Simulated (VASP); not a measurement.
Runs of VASP 6.6.1 on Yb3InC. It takes space group Pm-3m (No. 221, cubic). The conventional cell has a = 5.063 Å, b = 5.063 Å, c = 5.063 Å, α = 90.00°, β = 90.00°, γ = 90.00°. Within 3.3 Å of Yb (site symmetry 4/mmm) lie 2 C at 2.53 Å. In (site symmetry m-3m) has 12 Yb at 3.58 Å and 8 C at 4.38 Å within 4.7 Å. C (site symmetry m-3m) has 6 Yb at 2.53 Å within 3.3 Å. 

| smearing | gap on the mesh (eV) | pressure (GPa) |
| --- | --- | --- |
| gaussian 0.1 eV | none | (a) |
| gaussian 0.025 eV | none | -4.5 |
| gaussian 0.05 eV | none | -4.0 |
| gaussian 0.15 eV | none | -3.9 |

Alike in all rows: task single point; level PBE; potentials or basis VASP PAW PBE potentials, release 64 (Yb, In_d, C); no spin polarisation; cell as given; k mesh 5 × 5 × 5; cutoff (eV) 520.

Question: Fill in the values left out.

Answer: (a) -3.7.

Caveats: spin-orbit coupling is left out, which moves the levels of the heavy elements; without U or exact exchange the f levels are misplaced, which can close gaps and shift moments and volumes.

A k mesh can miss the band edges, and the runs leave out spin-orbit coupling on In, Yb.

A gap of «none» marks levels without a gap at the run's occupations.

Timing: 4 timed runs behind this (PBE single point; inputs of 5 atoms) took 2.5 to 3.4 min of wall time each, on one MPI rank of Intel Xeon Platinum 8559C (Emerald Rapids). Launch command: `mpirun -np 1 vasp_std > vasp.out`. The hosts were shared, so the times are rough.
